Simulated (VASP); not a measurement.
# InSb (R3m) in VASP: a series of runs

InSb is run at these levels: r2SCAN; tasks: single point.

All numbers are computed with VASP 6.6.1; they aren't measurements. Logs are shortened: lines on timing, memory, paths and dates and some standing lists are left out, and cuts for length are marked.

## (1) The cell of the first run

Symmetry: R3m, No. 160, trigonal system. Conventional cell: a = 4.452 Å, b = 4.452 Å, c = 11.630 Å, α = 90.00°, β = 90.00°, γ = 120.00°. In (site symmetry 3m) has 4 Sb at 2.78 to 2.82 Å within 3.7 Å. Sb (site symmetry 3m) has 4 In at 2.78 to 2.82 Å within 3.7 Å.

## (2) Single point, r2SCAN (epitaxial 111 strain -4.0%)

Contents of POSCAR:

```
InSb
1.0
    0.1392282901      3.2875607869      3.2875607869
    3.2875607869      0.1392282901      3.2875607869
    3.2875607869      3.2875607869      0.1392282901
In Sb
1 1
Direct
    0.0035893820      0.0035893820      0.0035893820
    0.2464106180      0.2464106180      0.2464106180
```

Contents of INCAR.step1:

```
  PREC = Accurate
  ENCUT = 520
  ISMEAR = -1
  SIGMA = 0.02
  LREAL = False
  LASPH = True
  NELM = 60
  NBANDS = 16
  GGA = PE
  ALGO = Normal
  EDIFF = 1E-4
  LWAVE = True
  LCHARG = False
```

Contents of INCAR.step2:

```
  PREC = Accurate
  ENCUT = 520
  EDIFF = 1E-6
  ISMEAR = -1
  SIGMA = 0.02
  LREAL = False
  LASPH = True
  NELM = 60
  ALGO = Normal
  ISIF = 2
  LWAVE = False
  LCHARG = False
  METAGGA = R2SCAN
  LMIXTAU = True
  NBANDS = 16
  ISTART = 1
```

Contents of KPOINTS:

```
Automatic mesh
0
Gamma
  6 6 6
```

Potentials or basis: VASP PAW PBE potentials, release 64 (In_d, Sb).

Command:

```sh
cat potpaw_PBE.64/In_d/POTCAR potpaw_PBE.64/Sb/POTCAR > POTCAR
cp INCAR.step1 INCAR
mpirun -np 1 vasp_std > vasp.out
cp INCAR.step2 INCAR
mpirun -np 1 vasp_std > vasp.out
```

OUTCAR:

```text
PREC = Accurate
   ENCUT = 520
   EDIFF = 1E-6
   ISMEAR = -1
   LREAL = False
   LASPH = True
   NELM = 60
   ISIF = 2
   METAGGA = R2SCAN
   ISTART = 1

 ion  position               nearest neighbor table
   1  0.004  0.004  0.004-   2 2.78   2 2.78   2 2.78   2 2.82
   2  0.246  0.246  0.246-   1 2.78   1 2.78   1 2.78   1 2.82

  LATTYP: Found a trigonal (rhomboedric) cell.
 ALAT       =     4.6513972494
 COS(alpha) =     0.5418641042

  Lattice vectors:

 A1 = (   0.1392282901,   3.2875607869,   3.2875607869)
 A2 = (   3.2875607869,   0.1392282901,   3.2875607869)
 A3 = (   3.2875607869,   3.2875607869,   0.1392282901)

Analysis of symmetry for initial positions (statically):
=====================================================================
 Subroutine PRICEL returns:
 Original cell was already a primitive cell.

 Routine SETGRP: Setting up the symmetry group for a
 trigonal (rhombohedral) supercell.

 Subroutine GETGRP returns: Found  6 space group operations
 (whereof  6 operations were pure point group operations)
 out of a pool of 12 trial point group operations.

The static configuration has the point symmetry C_3v.

Analysis of symmetry for dynamics (positions and initial velocities):
=====================================================================
 Subroutine PRICEL returns:
 Original cell was already a primitive cell.

 Routine SETGRP: Setting up the symmetry group for a
 trigonal (rhombohedral) supercell.

 Subroutine GETGRP returns: Found  6 space group operations
 (whereof  6 operations were pure point group operations)
 out of a pool of 12 trial point group operations.

The dynamic configuration has the point symmetry C_3v.

 Subroutine INISYM returns: Found  6 space group operations
 (whereof  6 operations are pure point group operations),
 and found     1 'primitive' translations

----------------------------------------------------------------------------------------

                                     Primitive cell

  volume of cell :      66.5526

  direct lattice vectors                    reciprocal lattice vectors
     0.139228290  3.287560787  3.287560787    -0.162107390  0.155521069  0.155521069
     3.287560787  0.139228290  3.287560787     0.155521069 -0.162107390  0.155521069
     3.287560787  3.287560787  0.139228290     0.155521069  0.155521069 -0.162107390

  length of vectors
[... 74 lines left out ...]
   ISTART =      1    job   : 0-new  1-cont  2-samecut
   ICHARG =      0    charge: 1-file 2-atom 10-const
   ISPIN  =      1    spin polarized calculation?
   LNONCOLLINEAR =      F non collinear calculations
   LSORBIT =      F    spin-orbit coupling
   LASPH  =      T    aspherical Exc in radial PAW
   ENCUT  =  520.0 eV  38.22 Ry    6.18 a.u.   8.65  8.65  8.65*2*pi/ulx,y,z
   NELM   =     60;   NELMIN=  2; NELMDL=  0     # of ELM steps
   EDIFF  = 0.1E-05   stopping-criterion for ELM
   LREAL  =      F    real-space projection
   EDIFFG = 0.1E-04   stopping-criterion for IOM
   NSW    =      0    number of steps for IOM
   IBRION =     -1    ionic relax: 0-MD 1-quasi-New 2-CG
   NFREE  =      0    steps in history (QN), initial steepest desc. (CG)
   ISIF   =      2    stress and relaxation
   ISYM   =      2    0-nonsym 1-usesym 2-fastsym
   POTIM  = 0.5000    time-step for ionic-motion
   TEBEG  =    0.0;   TEEND  =   0.0 temperature during run
   PSTRESS=    0.0 pullay stress
   NELECT =      18.0000    total number of electrons
   NUPDOWN=      -1.0000    fix difference up-down
   EMIN   =  10.00;   EMAX   =-10.00  energy-range for DOS
   EFERMI =   0.00;   METHOD = LEGACY
   ISMEAR =    -1;   SIGMA  =   0.02  broadening in eV -4-tet -1-fermi 0-gaus
   EFERMI_NEDOS =   21; number of points for ismear=-14 and -15
   IALGO  =     38    algorithm
   IMIX   =      4    mixing-type and parameters
     AMIX     =   0.40;   BMIX     =  1.00
     AMIX_MAG =   1.60;   BMIX_MAG =  1.00
  volume/ion in A,a.u.               =      33.28       224.56
  Fermi-wavevector in a.u.,A,eV,Ry     =   1.058711  2.000673 15.250338  1.120868
  Thomas-Fermi vector in A             =   2.194030
   LORBIT       =      0    0 simple, 1 ext, 2 COOP (PROOUT), +10 PAW based schemes
   METAGGA = R2SCAN    functional components
   LHFCALC =     F    Hartree Fock is set to
   AEXX    =    0.0000 exact exchange contribution
   IVDW    =     0    specifies the selected vdW correction
   LEPSILON=     F    determine dielectric tensor
   LRPA    =     F    only Hartree local field effects (RPA)
 non-spin polarized calculation
  energy-cutoff  :      520.00
  volume of cell :       66.55
 maximum number of plane-waves:      1812
 NGX is ok and might be reduce to    36
   NGX = 17   NGY = 17   NGZ = 17

 number of electron      17.9999999 magnetization

 Free energy of the ion-electron system (eV)
  ---------------------------------------------------
  ext. energy  EPLUGINS =         0.00000000
  ---------------------------------------------------
  free energy    TOTEN  =       -48.67801555 eV

  energy without entropy =      -48.67780842  energy(sigma->0) =      -48.67791199

 E-fermi :   5.3948     XC(G=0):  -9.3400

 val. band max:        5.3498808203   @ k =   0.0000   0.0000   0.0000
 cond. band min:       5.4236721473   @ k =   0.0000   0.0000   0.0000
 fundamental gap:      0.0737913271
 Fermi energy:         5.3948250231

 k-point     1 :       0.0000    0.0000    0.0000
  band No.  band energies     occupation
      1      -9.9912      2.00000
      2      -9.9912      2.00000
      3      -9.9880      2.00000
      4      -9.8830      2.00000
      5      -9.8830      2.00000
      6      -6.0963      2.00000
[... 433 lines left out ...]
      3      -9.9381      2.00000
      4      -9.8977      2.00000
      5      -9.8764      2.00000
      6      -3.8756      2.00000
[... 8 lines left out ...]
     15      15.2773      0.00000
     16      16.5052      0.00000

 [... further k-points ...]
[... 5 lines left out ...]
  --------------------------------------------------------------------------------------
  -------------------------------------------------------------------------------------
  Total        1.1653538      1.1653538      1.1653538     -0.5815606     -0.5815606     -0.5815606
  in kB       28.0545452     28.0545452     28.0545452    -14.0003978    -14.0003978    -14.0003978
  external PRESSURE =      28.0545452 kB  Pullay stress =       0.0000000 kB

 VOLUME and BASIS-vectors are now :
 -----------------------------------------------------------------------------
  energy-cutoff  :      520.00
  volume of cell :       66.55
      direct lattice vectors                 reciprocal lattice vectors
     0.139228290  3.287560787  3.287560787    -0.162107390  0.155521069  0.155521069
     3.287560787  0.139228290  3.287560787     0.155521069 -0.162107390  0.155521069
     3.287560787  3.287560787  0.139228290     0.155521069  0.155521069 -0.162107390

 POSITION                                       TOTAL-FORCE (eV/Angst)
 -----------------------------------------------------------------------------------
      0.02410      0.02410      0.02410        -0.001611     -0.001611     -0.001611
      1.65449      1.65449      1.65449         0.001611      0.001611      0.001611
 -----------------------------------------------------------------------------------
    total drift:                                0.000524      0.000524      0.000524

  FREE ENERGIE OF THE ION-ELECTRON SYSTEM (eV)
  ---------------------------------------------------
  free  energy   TOTEN  =       -48.6780155530 eV

  energy  without entropy=      -48.6778084232  energy(sigma->0) =      -48.67791199
```

OUTCAR.step1:

```text
PREC = Accurate
   ENCUT = 520
   ISMEAR = -1
   LREAL = False
   LASPH = True
[... 678 lines left out ...]
      0.02410      0.02410      0.02410         0.022093      0.022093      0.022093
      1.65449      1.65449      1.65449        -0.022093     -0.022093     -0.022093
 -----------------------------------------------------------------------------------
    total drift:                                0.001268      0.001268      0.001268

  FREE ENERGIE OF THE ION-ELECTRON SYSTEM (eV)
  ---------------------------------------------------
  free  energy   TOTEN  =        -6.8197506774 eV

  energy  without entropy=       -6.8194935368  energy(sigma->0) =       -6.81962211
```

OSZICAR.step1:

```text
N       E                     dE             d eps       ncg     rms          rms(c)
DAV:   1     0.113231253292E+03    0.11323E+03   -0.79411E+03  1024   0.111E+03
DAV:   2     0.233220862361E+00   -0.11300E+03   -0.10913E+03  1168   0.279E+02
DAV:   3    -0.674046989393E+01   -0.69737E+01   -0.69475E+01  1296   0.714E+01
DAV:   4    -0.693034374202E+01   -0.18987E+00   -0.18984E+00  1304   0.135E+01
DAV:   5    -0.694151431204E+01   -0.11171E-01   -0.11170E-01  1552   0.271E+00    0.432E+00
DAV:   6    -0.683437177875E+01    0.10714E+00   -0.15954E-01  1456   0.617E+00    0.250E+00
DAV:   7    -0.681807166151E+01    0.16300E-01   -0.78248E-02  1416   0.259E+00    0.645E-01
DAV:   8    -0.681904162935E+01   -0.96997E-03   -0.86168E-03  1312   0.106E+00    0.297E-01
DAV:   9    -0.681967056614E+01   -0.62894E-03   -0.92595E-04  1232   0.248E-01    0.910E-02
DAV:  10    -0.681975067742E+01   -0.80111E-04   -0.55544E-05  1072   0.611E-02
   1 F= -.68197507E+01 E0= -.68196221E+01  d E =-.257141E-03
```

It took 2.3 min on 1 thread of Intel Xeon Platinum 8259CL at 2.50GHz (Skylake/Cascade Lake), shared host; peak memory 0.23 GiB.

Results:

| Quantity | Value |
| --- | --- |
| Free energy | -48.6780 eV |
| Pressure | 2.8 GPa |
| Band gap on the k mesh | 0.07 eV, direct |

Forces in eV/Å, atoms in the order of the input:
```
In  -0.002 -0.002 -0.002
Sb   0.002  0.002  0.002
```

Levels at points of the mesh, in eV from the valence-band top:
```tsv
k point	band 7	band 8	band 9	band 10	band 11	band 12
(0.00, 0.00, 0.00)	-0.59	0.00	0.00	0.07	2.86	3.21
(0.50, 0.00, 0.00)	-6.02	-1.51	-1.18	0.47	3.82	3.87
(0.50, 0.50, 0.00)	-6.35	-2.82	-2.39	1.02	1.67	8.39
(0.50, 0.50, 0.50)	-6.21	-0.98	-0.98	1.29	4.17	4.17
```

Caveat: the cell differs from its parent crystal (epitaxial 111 strain -4.0%); the PAW data sets were made with another functional, which shifts forces and pressure a little; spin-orbit coupling is left out, which moves the levels of the heavy elements.

## (3) Single point, r2SCAN (epitaxial 111 strain -3.0%)

Contents of POSCAR:

```
InSb
1.0
    0.1031525913      3.2842802184      3.2842802184
    3.2842802184      0.1031525913      3.2842802184
    3.2842802184      3.2842802184      0.1031525913
In Sb
1 1
Direct
    0.0026055616      0.0026055616      0.0026055616
    0.2473944384      0.2473944384      0.2473944384
```

Contents of INCAR.step1:

```
PREC = Accurate
ENCUT = 520
ISMEAR = -1
SIGMA = 0.02
LREAL = F
LASPH = T
NELM = 60
NBANDS = 16
GGA = PE
ALGO = Normal
EDIFF = 1E-4
LWAVE = T
LCHARG = F
```

Contents of INCAR.step2:

```
PREC = Accurate
ENCUT = 520
EDIFF = 1E-7
ISMEAR = -1
SIGMA = 0.02
LREAL = F
LASPH = T
NELM = 60
ALGO = Normal
ISIF = 2
LWAVE = F
LCHARG = T
METAGGA = R2SCAN
LMIXTAU = T
LELF = T
LVHAR = T
NBANDS = 16
ISTART = 1
```

KPOINTS is that of step 2.

Potentials or basis: VASP PAW PBE potentials, release 64 (In_d, Sb).

Command:

```sh
cat potpaw_PBE.64/In_d/POTCAR potpaw_PBE.64/Sb/POTCAR > POTCAR
cp INCAR.step1 INCAR
mpirun -np 1 vasp_std > vasp.out
cp INCAR.step2 INCAR
mpirun -np 1 vasp_std > vasp.out
```

It took 2.8 min on 1 thread of Intel Xeon Platinum 8259CL at 2.50GHz (Skylake/Cascade Lake), shared host; peak memory 0.23 GiB.

It converged, with:

| Quantity | Value |
| --- | --- |
| Free energy | -48.7097 eV |
| Pressure | 2.0 GPa |
| Band gap on the k mesh | 0.10 eV, direct |

Stress tensor (GPa, compression positive):
```
 2.04 -1.02 -1.02
-1.02  2.04 -1.02
-1.02 -1.02  2.04
```

Levels at points of the mesh, in eV from the valence-band top:
```tsv
k point	band 6	band 7	band 8	band 9	band 10	band 11	band 12	band 13
(0.00, 0.00, 0.00)	-11.30	-0.41	0.00	0.00	0.10	2.92	3.21	3.21
(0.50, 0.00, 0.00)	-9.77	-5.91	-1.36	-1.14	0.56	3.89	3.94	6.27
(0.50, 0.50, 0.00)	-9.16	-6.23	-2.66	-2.35	1.19	1.65	8.49	8.52
(0.50, 0.50, 0.50)	-9.97	-6.04	-0.98	-0.98	1.15	4.16	4.16	6.55
```

Caveat: the cell differs from its parent crystal (epitaxial 111 strain -3.0%); the PAW data sets were made with another functional, which shifts forces and pressure a little; spin-orbit coupling is left out, which moves the levels of the heavy elements.

## (4) Single point, r2SCAN (epitaxial 111 strain +3.0%)

Contents of POSCAR:

```
InSb
1.0
   -0.1040675326      3.2738308755      3.2738308755
    3.2738308755     -0.1040675326      3.2738308755
    3.2738308755      3.2738308755     -0.1040675326
In Sb
1 1
Direct
   -0.0025395477     -0.0025395477     -0.0025395477
    0.2525395477      0.2525395477      0.2525395477
```

Contents of INCAR.step1:

```
SYSTEM = InSb
ALGO = Normal
EDIFF = 1E-4
ENCUT = 520
GGA = PE
ISMEAR = -1
LASPH = .TRUE.
LCHARG = .FALSE.
LREAL = .FALSE.
LWAVE = .TRUE.
NBANDS = 16
NELM = 100
PREC = Accurate
SIGMA = 0.02
```

Contents of INCAR.step2:

```
SYSTEM = InSb
ALGO = Normal
EDIFF = 1E-6
ENCUT = 520
ISIF = 2
ISMEAR = -1
ISTART = 1
LASPH = .TRUE.
LCHARG = .FALSE.
LMIXTAU = .TRUE.
LREAL = .FALSE.
LWAVE = .FALSE.
METAGGA = R2SCAN
NBANDS = 16
NELM = 100
PREC = Accurate
SIGMA = 0.02
```

Contents of KPOINTS:

```
k-points
0
G
  6 6 6
  0 0 0
```

Command:

```sh
cat potpaw_PBE.64/In_d/POTCAR potpaw_PBE.64/Sb/POTCAR > POTCAR
cp INCAR.step1 INCAR
mpirun -np 1 vasp_std > vasp.out
cp INCAR.step2 INCAR
mpirun -np 1 vasp_std > vasp.out
```

It took 2.3 min on 1 thread of Intel Xeon Platinum 8259CL at 2.50GHz (Skylake/Cascade Lake), shared host; peak memory 0.23 GiB.

The run converged. Its results:

```
Free energy            : -48.7164 eV
Pressure               : -1.6 GPa
Band gap on the k mesh : 0.30 eV, direct
```

Stress tensor (GPa, compression positive):
```
-1.63  0.81  0.81
 0.81 -1.63  0.81
 0.81  0.81 -1.63
```

Levels at points of the mesh, in eV from the valence-band top:
| k point | band 7 | band 8 | band 9 | band 10 | band 11 | band 12 |
| --- | --- | --- | --- | --- | --- | --- |
| (0.00, 0.00, 0.00) | -0.22 | 0.00 | 0.00 | 0.30 | 3.21 | 3.21 |
| (0.50, 0.00, 0.00) | -5.35 | -0.86 | -0.70 | 0.89 | 4.19 | 4.27 |
| (0.50, 0.50, 0.00) | -5.64 | -2.14 | -1.87 | 1.50 | 1.94 | 8.07 |
| (0.50, 0.50, 0.50) | -5.25 | -1.01 | -1.01 | 0.40 | 4.00 | 4.00 |

Caveat: the cell differs from its parent crystal (epitaxial 111 strain +3.0%); the PAW data sets were made with another functional, which shifts forces and pressure a little; spin-orbit coupling is left out, which moves the levels of the heavy elements. A k mesh can miss the band edges.

[end of part 1 of 2]
